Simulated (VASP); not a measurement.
V, 2 atoms in the cell. It takes space group P6_3/mmc (No. 194, hexagonal). Conventional cell: a = 2.692 Å, b = 2.692 Å, c = 4.397 Å, α = 90.00°, β = 90.00°, γ = 120.00°. V (site symmetry -6m2) has 12 V at 2.69 Å within 3.6 Å. This isn't the form of V at room conditions, which is bcc.

- Program: VASP 6.6.1
- Task: single point
- Functional: PBE
- Dispersion: D3(BJ)
- Potentials or basis: VASP PAW PBE potentials, release 64 (V_sv)
- Cutoff: 500 eV
- k mesh: 9 × 9 × 4
- Occupations: gaussian, width 0.1 eV
- Spin: no spin polarisation
- Dipole correction: no
- Further INCAR settings: ALGO = Normal; EDIFF = 1e-06; NBANDS = 20

Potentials or basis: VASP PAW PBE potentials, release 64 (V_sv).

Launch:

```bash
$ cat potpaw_PBE.64/V_sv/POTCAR > POTCAR
$ mpirun -np 1 vasp_std > vasp.out
```

Hardware: 1 thread of Intel Xeon 8481C, with other jobs on the host.

Problem. Estimate the wall time of this run.

Solution. Wall time 10 s on 1 thread of Intel Xeon 8481C, on a shared host, peak memory 0.15 GiB. Counts: scf iterations 12, k points 36.
